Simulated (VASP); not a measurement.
## AgCl: single point with PBE

Crystal: AgCl.

```xyz
2
Lattice="0.0000 3.0207 3.0207 3.0207 0.0000 3.0207 3.0207 3.0207 0.0000" Properties=species:S:1:pos:R:3 pbc="T T T"
Ag    0.0000    0.0000    0.0000
Cl    1.5104    1.5104    1.5104
```

```json
{"Program": "VASP 6.6.1", "Task": "single point", "Functional": "PBE", "Potentials or basis": "VASP PAW PBE potentials, release 64 (Ag, Cl)", "Cutoff": "500 eV", "k mesh": "8 × 8 × 8", "Occupations": "gaussian, width 0.02 eV", "Spin": "no spin polarisation"}
```

```yaml
Pressure: 0.2 GPa
Band_gap_on_the_k_mesh: 1.28 eV
```

Levels at points of the mesh, in eV from the valence-band top:
```tsv
k point	band 5	band 6	band 7	band 8	band 9	band 10	band 11	band 12	band 13	band 14
(0.00, 0.00, 0.00)	-2.04	-2.04	0.00	0.00	0.00	1.28	8.11	8.11	8.11	12.61
(0.50, 0.00, 0.00)	-1.98	-1.98	-1.90	-0.55	-0.55	3.75	6.66	8.45	8.45	11.89
(0.50, 0.50, 0.00)	-1.99	-1.90	-1.66	-1.29	-1.29	4.86	5.37	8.68	10.56	10.56
```

Run time: 15 s on 1 thread of AMD EPYC 7R43 64-Core Processor (Zen 3), with other jobs on the host, peak memory 0.15 GiB.

A k mesh can miss the band edges.
